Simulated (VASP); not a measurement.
Input of a VASP 6.6.1 run:

INCAR

```
  ALGO = Normal
  EDIFF = 1E-6
  ENCUT = 500
  GGA = PE
  GGA_COMPAT = False
  ISIF = 2
  ISMEAR = -1
  LASPH = True
  LCHARG = False
  LREAL = False
  LWAVE = False
  NBANDS = 18
  NELM = 120
  PREC = Accurate
  SIGMA = 0.05
```

Contents of KPOINTS:

```
k-points
0
Gamma
  8 8 8
```

POSCAR

```
CdIr
1.0
    3.2618686285      0.0000000000      0.0000000000
    0.0000000000      3.2618686285      0.0000000000
    0.0000000000      0.0000000000      3.3634484178
Cd Ir
1 1
Direct
    0.0000000000      0.0000000000      0.7424761500
    0.5000000000      0.5000000000      0.0187378300
```

Potentials or basis: VASP PAW PBE potentials, release 64 (Cd, Ir).

The run is started by

```bash
$ cat potpaw_PBE.64/Cd/POTCAR potpaw_PBE.64/Ir/POTCAR > POTCAR
$ mpirun -np 1 vasp_std > vasp.out
```

Problem. Estimate the band gap on the k mesh.

Solution. Zero (an odd number of electrons rules out a gap without spin polarisation).

Problem. What does it give for the pressure?

Solution. 24.2 GPa.

Stress tensor (GPa, compression positive):
```
36.32  0.00  0.00
 0.00 36.32  0.00
 0.00  0.00 -0.11
```

Caveat: the stress differs along the axes, from -0 to 36 GPa; spin-orbit coupling is left out, which moves the levels of the heavy elements; forces of over 1 eV/Å act on the atoms, so gaps and moduli don't describe the material at rest.

The PBE single point behind this (2 atoms in its input) took 32 s of wall time on one MPI rank of Intel Xeon 8481C. The host was shared with other jobs, which can slow a run.
